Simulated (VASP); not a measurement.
A run of VASP 6.6.1 is set up as follows.

The input INCAR:

```
SYSTEM = Cu16H3CF
PREC = Accurate
ENCUT = 520
EDIFF = 1E-6
ISMEAR = 0
SIGMA = 0.1
LREAL = Auto
LASPH = .True.
NELM = 100
ALGO = Normal
ISIF = 2
LWAVE = .False.
LCHARG = .False.
LDIPOL = .True.
IDIPOL = 3
DIPOL = 0.5 0.5 0.482
GGA = PE
IVDW = 12
NBANDS = 111
LUSENCCL = .False.
```

File KPOINTS:

```
regular mesh
0
Gamma
  4 4 1
  0 0 0
```

Contents of POSCAR:

```
Cu16H3CF
1.0
    5.0393684365      0.0000000000      0.0000000000
    0.0000000000      5.0393684365      0.0000000000
    0.0000000000      0.0000000000     25.0575573915
Cu C F H
16 1 1 3
Direct
    0.2500000000      0.2500000000      0.3192649576
    0.2500000000      0.7500000000      0.3192649576
    0.7500000000      0.2500000000      0.3192649576
    0.7500000000      0.7500000000      0.3192649576
    0.5000000000      0.5000000000      0.3903686877
    0.5000000000      0.0000000000      0.3903686877
    0.0000000000      0.5000000000      0.3903686877
    0.0000000000      0.0000000000      0.3903686877
    0.7493992582      0.7503864576      0.4629989437
    0.7493448413      0.2497813252      0.4629540265
    0.2506419321      0.7502739682      0.4629216511
    0.2506849300      0.2498970352      0.4628700608
    0.0006896614      0.0004468674      0.5327311234
    0.0001270242      0.4999121187      0.5330732553
    0.4994001015      0.0002205397      0.5340689992
    0.4999250083      0.5000271564      0.5333691274
   -0.1711446473     -0.0479129324      0.6592009658
   -0.4414230162      0.0010099162      0.6497016132
   -0.1320151626     -0.0202047509      0.7019542806
   -0.1255754820     -0.2519554607      0.6467947348
   -0.0530855953      0.0930314505      0.6353821673
```

Potentials or basis: VASP PAW PBE potentials, release 64 (Cu, C, F, H).

Command:

```sh
$ cat potpaw_PBE.64/Cu/POTCAR potpaw_PBE.64/C/POTCAR potpaw_PBE.64/F/POTCAR potpaw_PBE.64/H/POTCAR > POTCAR
$ mpirun -np 1 vasp_std > vasp.out
```

(1) Estimate the dispersion energy per atom.

(2) Predict the largest force.

(3) Estimate the band gap on the k mesh.

Answers

(1) -0.334 eV.

(2) 0.303 eV/Å.

(3) zero (bands 95 and 96 overlap by 0.93 eV).

Timing: the PBE+D3(BJ) single point behind this (21 atoms in its input) needed 7.2 min of wall time on one NVIDIA H100 GPU, with one MPI rank of AMD EPYC 7R13 (Zen 3). The host and GPU were shared with other jobs, which can slow a run.
